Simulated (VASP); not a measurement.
Write the native input for VASP 6.6.1 that does the following.

* Task: single point
* Functional: PBE
* Potentials or basis: VASP PAW PBE potentials, release 64 (Hf_pv, C)
* Cutoff: 520 eV
* k mesh: 16 × 16 × 16
* Occupations: gaussian, width 0.1 eV
* Spin: no spin polarisation
* Dipole correction: no
* k mesh for the DOS: 24 × 24 × 24
* Occupations for the DOS: tetrahedron
* Further INCAR settings: ALGO = Normal; EDIFF = 1e-06

HfC:

```
CELL_PARAMETERS angstrom
0.00000 2.32565 2.32565
2.32565 0.00000 2.32565
2.32565 2.32565 0.00000
ATOMIC_POSITIONS crystal
Hf 0.00000 0.00000 0.00000
C 0.50000 0.50000 0.50000
```

These files were run (other wordings do the same):

POSCAR

```
HfC
1.0
    0.0000000000      2.3256492420      2.3256492420
    2.3256492420      0.0000000000      2.3256492420
    2.3256492420      2.3256492420      0.0000000000
Hf C
1 1
Direct
    0.0000000000      0.0000000000      0.0000000000
    0.5000000000      0.5000000000      0.5000000000
```

INCAR.step1

```
  PREC = Accurate
  ENCUT = 520
  EDIFF = 1E-6
  ISMEAR = 0
  SIGMA = 0.1
  LREAL = F
  LASPH = T
  NELM = 120
  ALGO = Normal
  ISIF = 2
  LWAVE = F
  LCHARG = T
  LMAXMIX = 4
  GGA = PE
  NBANDS = 14
  GGA_COMPAT = F
  NEDOS = 2001
  LORBIT = 11
```

KPOINTS.step1

```
regular mesh
0
Gamma
  16 16 16
```

INCAR.step2

```
  PREC = Accurate
  ENCUT = 520
  EDIFF = 1E-6
  ISMEAR = -5
  SIGMA = 0.1
  LREAL = F
  LASPH = T
  NELM = 120
  ALGO = Normal
  ISIF = 2
  LWAVE = F
  LCHARG = F
  LMAXMIX = 4
  GGA = PE
  LORBIT = 11
  NEDOS = 1001
  ICHARG = 11
  GGA_COMPAT = F
```

KPOINTS.step2

```
regular mesh
0
Gamma
  24 24 24
```

Potentials or basis: VASP PAW PBE potentials, release 64 (Hf_pv, C).

Command:

```sh
$ cat potpaw_PBE.64/Hf_pv/POTCAR potpaw_PBE.64/C/POTCAR > POTCAR
$ cp INCAR.step1 INCAR
$ cp KPOINTS.step1 KPOINTS
$ mpirun -np 1 vasp_std > vasp.out
$ cp INCAR.step2 INCAR
$ cp KPOINTS.step2 KPOINTS
$ mpirun -np 1 vasp_std > vasp.out
```

It gave:

The valence electrons inside the program's atomic spheres are Hf 8.59; C 2.39.

It took 57 s on 1 thread of Intel Xeon 8481C, on a shared host, peak memory 0.25 GiB.
